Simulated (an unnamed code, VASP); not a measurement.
# Two plane-wave programs on Ga

INCAR

```
PREC = Accurate ; ENCUT = 520
EDIFF = 1E-7 ; ISMEAR = -1
SIGMA = 0.1 ; LREAL = F
LASPH = T ; NELM = 60
ALGO = Normal ; ISIF = 2
LWAVE = F ; LCHARG = F
NBANDS = 34
```

KPOINTS

```
Automatic mesh
0
Gamma
  14 14 4
```

File POSCAR:

```
Ga
1.0
    3.0520417359      0.0000000000      0.0000000000
   -1.5260208680      2.6431456767      0.0000000000
    0.0000000000      0.0000000000      9.5329720095
Ga
4
Direct
    0.0000000000      1.0000000000      1.0000000000
    0.0000000000      1.0000000000      0.5000000000
    0.3333333333      0.6666666667      0.2500000000
    0.6666666667      0.3333333333      0.7500000000
```

Input for the unnamed code:

```yaml
crystal:
  lattice:
    - [3.0520417359, 0.0, 0.0]
    - [-1.526020868, 2.6431456767, 0.0]
    - [0.0, 0.0, 9.5329720095]
  atoms:
    - { symbol: Ga, position: [0.0, 1.0, 1.0] }
    - { symbol: Ga, position: [0.0, 1.0, 0.5] }
    - { symbol: Ga, position: [0.3333333333, 0.6666666667, 0.25] }
    - { symbol: Ga, position: [0.6666666667, 0.3333333333, 0.75] }
hamiltonian:
  xc: lda
  pseudopotentials:
    kind: paw
    paw:
      Ga: "pseudopotentials/Ga.paw"
basis:
  ecutwfc: 420
  fft_grid_basis: typed
kpoints:
  mp_grid: { grid: [14, 14, 4], shift: [0, 0, 0] }
magnetization:
  spin_polarized: false
scf:
  occupations: { method: fermi_dirac, width: 0.1 }
  lower_state_search: "off"
output:
  stress: true
```

Alike in both runs: task single point; functional LDA; k mesh 14 × 14 × 4; occupations fermi-dirac, width 0.1 eV; no spin polarisation.

```csv
,VASP,unnamed code
version,VASP 6.6.1,unnamed code
potentials or method,"VASP PAW LDA potentials, release 64 (Ga_d)","plane waves (420 eV) with PAW, scalar-relativistic"
plane-wave cutoff (eV),520,420
valence electrons in the cell,52,52
```

The unnamed code gave:

| Item | Value |
| --- | --- |
| pressure (GPa) | -5.4 |
| traceless stress, the component that is largest in VASP (GPa) | -0.32 |

Question: What did VASP give for the same quantities?

Answer: Pressure (GPa): -5.3; traceless stress, the component that is largest in VASP (GPa): -0.31.

The unnamed code warns that its potentials were made for another functional, while VASP's fit it. LDA's correlation is that of Perdew and Zunger in VASP and of Perdew and Wang (1992) in the unnamed code.

Cost of the runs:

|  | unnamed code | VASP |
| --- | --- | --- |
| wall time | 5.8 s | not given |
| run on | 2 threads | 1 core |
| processor | Arm Neoverse V2 | Intel Xeon 6975P-C (Granite Rapids) |
| launch command | not recorded | `mpirun -np 1 vasp_std > vasp.out` |

Each run was timed once on a host shared with other jobs, which can slow it. A time includes anything else that the run computed. The unnamed code was a development build. These times show the scale of the cost.
